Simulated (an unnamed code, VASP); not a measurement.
# Al2H3Rh: VASP beside the unnamed code

File INCAR:

```
SYSTEM = Al2H3Rh
  PREC = Accurate
  ENCUT = 600
  EDIFF = 1E-7
  ISMEAR = 0
  SIGMA = 0.1
  LREAL = .False.
  LASPH = .True.
  NELM = 100
  ALGO = Normal
  ISIF = 3
  LWAVE = .False.
  LCHARG = .False.
  GGA = PE
  IBRION = 2
  NSW = 100
  EDIFFG = -0.01
```

The input KPOINTS:

```
regular mesh
0
Gamma
  10 10 12
  0 0 0
```

POSCAR

```
Al2H3Rh
1.0
    2.9293266110     -3.1644993868      0.0000000000
    2.9293266110      3.1644993868      0.0000000000
    0.0000000000      0.0000000000      2.9928369019
Al H Rh
2 3 1
Direct
    0.5000000000      0.0000000000      0.5000000000
    0.0000000000      0.5000000000      0.5000000000
    0.2182826638      0.2182826638      0.0000000000
    0.7817173362      0.7817173362      0.0000000000
    0.0000000000      0.0000000000      0.5000000000
    0.5000000000      0.5000000000      0.0000000000
```

Input for the unnamed code:

```yaml
crystal:
  lattice:
    - [2.929326611, -3.1644993868, 0.0]
    - [2.929326611, 3.1644993868, 0.0]
    - [0.0, 0.0, 2.9928369019]
  atoms:
    - { symbol: Al, position: [0.5, 0.0, 0.5] }
    - { symbol: Al, position: [0.0, 0.5, 0.5] }
    - { symbol: H, position: [0.2182826638, 0.2182826638, 0.0] }
    - { symbol: H, position: [0.7817173362, 0.7817173362, 0.0] }
    - { symbol: H, position: [0.0, 0.0, 0.5] }
    - { symbol: Rh, position: [0.5, 0.5, 0.0] }
basis:
  ecutwfc: 420
kpoints:
  mp_grid: { grid: [10, 10, 12] }
hamiltonian:
  xc: pbe
scf:
  occupations: { method: gaussian, width: 0.1 }
output:
  forces: true
  stress: true
  eigenvalues: true
  write_density: true
  write_potential: true
  elf: true
  volumetric_format: npy
relax:
  adjacent_minimum: "off"
  f_tol: 0.01
  max_steps: 80
  cell: { stress_tol: 0.05 }
```

Change from the starting cell: species swapped into the LaNi3Rh2 type (Cmmm, No. 65).

Alike in both runs: task relaxation of cell and atoms; functional PBE; k mesh 10 × 10 × 12; occupations gaussian, width 0.1 eV; no spin polarisation.

```csv
,VASP,unnamed code
version,VASP 6.6.1,unnamed code
potentials or method,"VASP PAW PBE potentials, release 64 (Al, H, Rh_pv)","scalar-relativistic, plane waves, PAW"
plane-wave cutoff (eV),600,420
valence electrons in the cell,24,26
```

The unnamed code gave:

```
gap on the k mesh at the Fermi level, each at its own relaxed structure (eV)  : none
relaxed volume (Å³/atom)                                                      : 9.25
relaxed length of the cell vector where the two differ most in proportion (Å) : 3.012
```

Task: What did VASP give for the same quantities?

Result: gap on the k mesh at the Fermi level, each at its own relaxed structure (eV): none; relaxed volume (Å³/atom): 9.24; relaxed length of the cell vector where the two differ most in proportion (Å): 3.011.

A gap of «none» marks a metal or a gap that the smearing closes. VASP's potentials hold 24 valence electrons a cell and the unnamed code's 26, so a difference there can come from the potentials and not from the codes.

Cost of the runs:

|  | VASP | unnamed code |
| --- | --- | --- |
| wall time | not given | 117 s |
| run on | 1 core | 1 thread |
| processor | Intel Xeon 6975P-C (Granite Rapids) | Intel Xeon at 2.5 GHz (Skylake/Cascade Lake) |
| launch command | `mpirun -np 1 vasp_std > vasp.out` | `dft run input.yaml --threads 1 --pin off --max-ram 2560MiB --backend cpu --events-out ev --progress --plain --runs-dir out` |

Each time is that of a single run on a shared host, so it is rough. The unnamed code's time covers its whole relaxation, of 4 steps. The unnamed code was a development build. These times show the scale of the cost.
